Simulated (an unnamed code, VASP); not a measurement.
## Two plane-wave programs on WSeS

Contents of INCAR:

```
SYSTEM = WSeS
ALGO = Normal
DIPOL = 0.5 0.5 0.623
EDIFF = 1E-6
ENCUT = 400
GGA_COMPAT = .False.
IDIPOL = 3
ISIF = 2
ISMEAR = 0
LASPH = .True.
LCHARG = .True.
LDIPOL = .True.
LELF = .True.
LREAL = .False.
LVACPOTAV = .True.
LVHAR = .True.
LWAVE = .False.
NBANDS = 20
NELM = 120
NELMDL = -8
PREC = Accurate
SIGMA = 0.04
```

The input KPOINTS:

```
k-points
0
Gamma
  12 12 1
  0 0 0
```

The input POSCAR:

```
WSeS
1.0
    3.1528442654      0.0000000000      0.0000000000
   -1.5764221327      2.7304432280      0.0000000000
    0.0000000000      0.0000000000     24.3200000000
S W Se
1 1 1
Direct
    0.3333333333      0.6666666667      0.5577387248
    0.6666666667      0.3333333333      0.6211372690
    0.3333333333      0.6666666667      0.6914895832
```

Input for the unnamed code:

```yaml
crystal:
  lattice:
    - [3.1528442654, 0.0, 0.0]
    - [-1.5764221327, 2.730443228, 0.0]
    - [0.0, 0.0, 24.32]
  atoms:
    - { symbol: S, position: [0.3333333333, 0.6666666667, 0.5577387248] }
    - { symbol: W, position: [0.6666666667, 0.3333333333, 0.621137269] }
    - { symbol: Se, position: [0.3333333333, 0.6666666667, 0.6914895832] }
basis:
  ecutwfc: 420
kpoints:
  mp_grid: { grid: [12, 12, 1] }
hamiltonian:
  xc: lda
  pseudopotentials: { kind: paw, paw: { folder: soft_1 } }
scf:
  occupations: { method: gaussian, width: 0.04 }
  n_extra_bands: 7
  max_iter: 160
output:
  forces: true
  eigenvalues: true
  write_density: true
  write_potential: true
  elf: true
  volumetric_format: npy
efield:
  axis: 3
  dipole_correction: true
```

Alike in both runs: task single point; functional LDA; k mesh 12 × 12 × 1; occupations gaussian, width 0.04 eV; no spin polarisation.

|  | VASP | unnamed code |
| --- | --- | --- |
| version | VASP 6.6.1 | unnamed code |
| potentials or method | VASP PAW LDA potentials, release 64 (S, W_sv, Se), cutoff 400 eV | scalar-relativistic, plane waves, PAW |
| valence electrons in the cell | 26 | 36 |

|  | VASP | unnamed code | unnamed code less VASP |
| --- | --- | --- | --- |
| gap on the k mesh at the Fermi level (eV) | 1.77 | 1.77 | -0.005 |
| least direct gap on the mesh (eV) | 2.05 | 2.04 | -0.006 |
| rms of the force components (eV/Å) | 0.050 | 0.020 | -0.0300 |

LDA's correlation is that of Perdew and Zunger in VASP and of Perdew and Wang (1992) in the unnamed code. Atom by atom the forces differ by 0.045 eV/Å (rms over components). VASP's potentials hold 26 valence electrons a cell and the unnamed code's 36, so a difference there can come from the potentials and not from the codes. The unnamed code's warnings: xc potential rough in thin density.

Spin-orbit coupling is off throughout.

Time and hardware:

- unnamed code: 5.7 s of wall time on 2 threads of an Intel Xeon Platinum 8488C (Sapphire Rapids), started by `dft run input.yaml --threads 2 --pin off --max-ram 5120MiB --backend cpu --events-out ev --progress --plain --runs-dir out`.

Each run was timed once on a host shared with other jobs, which can slow it. A run may also have computed things that aren't shown. The unnamed code was a development build. These times show the scale of the cost.
